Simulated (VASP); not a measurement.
Input of a VASP 6.6.1 run:

Contents of INCAR:

```
SYSTEM = ZrCu
PREC     = Accurate       ! precision mode
ENCUT    = 600            ! plane-wave cutoff, eV
EDIFF    = 1E-6           ! SCF threshold, eV
ISMEAR   = 1              ! smearing method
SIGMA    = 0.15           ! smearing width, eV
LREAL    = .False.        ! projectors in reciprocal space
LASPH    = .True.         ! aspherical terms in the spheres
NELM     = 120            ! most SCF steps
ALGO     = Normal         ! electronic algorithm
ISIF     = 2              ! what is computed and relaxed
LWAVE    = .False.        ! write WAVECAR
LCHARG   = .False.        ! write CHGCAR
GGA      = CA             ! functional
NBANDS   = 18             ! bands
GGA_COMPAT= .False.
```

KPOINTS

```
Automatic mesh
0
Gamma
  10 10 10
  0 0 0
```

File POSCAR:

```
ZrCu
1.0
    3.3371822176      0.0000000000      0.0000000000
    0.0000000000      3.3371822176      0.0000000000
    0.0000000000      0.0000000000      3.3371822176
Zr Cu
1 1
Direct
    0.5000000000      0.5000000000      0.5000000000
    0.0000000000      0.0000000000      0.0000000000
```

Potentials or basis: VASP PAW LDA potentials, release 64 (Zr_sv, Cu).

The run is started by

```sh
$ cat potpaw_LDA.64/Zr_sv/POTCAR potpaw_LDA.64/Cu/POTCAR > POTCAR
$ mpirun -np 1 vasp_std > vasp.out
```

(1) Predict the pressure.

(2) Estimate the band gap on the k mesh.

Answers

(1) -13.7 GPa.

(2) zero (an odd number of electrons rules out a gap without spin polarisation).

Caveat: the cell stands under tension.

Run time: the LDA single point behind this (2 atoms in its input) took 35 s of wall time on one MPI rank of Intel Xeon 8481C. The host was shared with other jobs.
